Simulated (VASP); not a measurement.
A run of VASP 6.6.1 is set up as follows.

INCAR

```
  PREC = Accurate
  ENCUT = 520
  EDIFF = 1E-6
  ISMEAR = 0
  SIGMA = 0.1
  LREAL = Auto
  LASPH = True
  NELM = 100
  ALGO = Normal
  ISIF = 2
  LWAVE = False
  LCHARG = False
  GGA = PE
  ISYM = 0
  NBANDS = 46
```

The input KPOINTS:

```
Automatic mesh
0
Gamma
  2 2 2
  0.5 0.5 0.5
```

POSCAR

```
BeTe
1.0
    5.5400000000      0.0000000000     -5.5400000000
    0.0000000000      5.5400000000     -5.5400000000
    5.5400000000      5.5400000000      0.0000000000
Be Te
8 8
Direct
    0.5000000000      0.5000000000      0.0000000000
    0.5000000000      0.5000000000      0.5000000000
    0.5000000000      0.0000000000      0.0000000000
    0.5000000000      0.0000000000      0.5000000000
    0.0000000000      0.5000000000      0.0000000000
    0.0000000000      0.5000000000      0.5000000000
    0.0000000000      0.0000000000      0.0000000000
    0.0000000000      0.0000000000      0.5000000000
    0.1250000000      0.1250000000      0.1250000000
    0.1250000000      0.1250000000      0.6250000000
    0.1250000000      0.6250000000      0.1250000000
    0.1250000000      0.6250000000      0.6250000000
    0.6250000000      0.1250000000      0.1250000000
    0.6250000000      0.1250000000      0.6250000000
    0.6250000000      0.6250000000      0.1250000000
    0.6250000000      0.6250000000      0.6250000000
```

Potentials or basis: VASP PAW PBE potentials, release 64 (Be, Te).

Launch:

```sh
$ cat potpaw_PBE.64/Be/POTCAR potpaw_PBE.64/Te/POTCAR > POTCAR
$ mpirun -np 1 vasp_std > vasp.out
```

(1) What does it give for the pressure?

(2) What does it give for the band gap on the k mesh?

## Answers

(1) 4.4 GPa.

(2) 2.52 eV.

Caveat: the cell stands under pressure; spin-orbit coupling is left out, which moves the levels of the heavy elements; a shifted mesh leaves out Γ, where band edges can lie.

Run time: the PBE single point behind this (16 atoms in its input) took 4.3 min on one MPI rank of AMD EPYC 9R45 (Zen 5). The host was shared with other jobs.
